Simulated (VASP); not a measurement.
The system is MgSnO2.

```xyz
8
Lattice="3.7000 0.0000 0.0000 0.0000 3.7000 0.0000 0.0000 0.0000 8.3000" Properties=species:S:1:pos:R:3 pbc="T T T"
Mg    0.0000    1.8500    5.0298
Mg    1.8500    0.0000    3.2702
Sn    0.0000    1.8500    1.2284
Sn    1.8500    0.0000    7.0716
O     1.8500    1.8500    4.1500
O     0.0000    0.0000    4.1500
O     1.8500    1.8500    0.0000
O     0.0000    0.0000    0.0000
```

```yaml
Program: VASP 6.6.1
Task: relaxation of cell and atoms
Functional: PBE
Potentials_or_basis: VASP PAW PBE potentials, release 64 (Mg, Sn_d, O)
Cutoff: 600 eV
k_mesh: 3 × 3 × 2
Occupations: gaussian, width 0.15 eV
Spin: no spin polarisation
```

At the start: pressure 6.3 GPa; volume 14.20 Å³/atom.

Where does the relaxation end?

Over 16 steps the energy falls by 358.7 meV/atom and the volume is 18.22 Å³/atom (+28.3 %); space group P4/nmm (No. 129, to 0.1 Å) before and after.

The path:
```tsv
step	energy change (eV)	largest force (eV/Å)	pressure (GPa)	volume (Å³)
1	0.0000	2.8438	6.29	113.63
2	-1.0939	2.6757	-0.14	122.99
3	-1.6128	1.8860	-6.33	134.70
4	-2.2662	1.0409	-1.48	130.68
5	-2.4217	0.9409	3.54	127.07
6	-2.6327	0.2943	0.92	131.53
7	-2.7004	0.4269	-1.61	136.01
8	-2.8044	0.2772	0.86	135.49
9	-2.8087	0.2338	1.54	135.31
10	-2.8431	0.2851	0.23	139.37
11	-2.8484	0.3258	-0.54	142.00
12	-2.8576	0.1532	0.82	142.71
13	-2.8594	0.1641	0.42	142.51
14	-2.8647	0.1445	0.01	144.03
15	-2.8667	0.1271	-0.41	145.67
16	-2.8696	0.0780	0.07	145.78
```

Final structure:
```cif
data_structure
_symmetry_space_group_name_H-M 'P 1'
_symmetry_Int_Tables_number 1
_cell_length_a 3.9550
_cell_length_b 3.9550
_cell_length_c 9.3195
_cell_angle_alpha 90.000
_cell_angle_beta 90.000
_cell_angle_gamma 90.000
_cell_volume 145.78
loop_
_atom_site_label
_atom_site_type_symbol
_atom_site_fract_x
_atom_site_fract_y
_atom_site_fract_z
_atom_site_occupancy
Mg1 Mg 0.00000 0.50000 0.47874 1
Mg2 Mg 0.50000 0.00000 0.52126 1
Sn1 Sn 0.00000 0.50000 0.12153 1
Sn2 Sn 0.50000 0.00000 0.87847 1
O1 O 0.50000 0.50000 0.50000 1
O2 O 0.00000 0.00000 0.50000 1
O3 O 0.50000 0.50000 0.00000 1
O4 O 0.00000 0.00000 0.00000 1
```

Caveat: the k points lie up to 0.53 Å⁻¹ apart in the final cell; the volume moved by over 15 % at a fixed basis, so the end points are rough; the relaxation stopped at a loose force limit of 0.08 eV/Å, so its end isn't a converged minimum.

The PBE cell relaxation behind this (8 atoms in its input) took 15 min (wall time) on one MPI rank of Intel Xeon 8259CL. Command: `mpirun -np 1 vasp_std > vasp.out`. The host was shared with other jobs, which can slow a run.
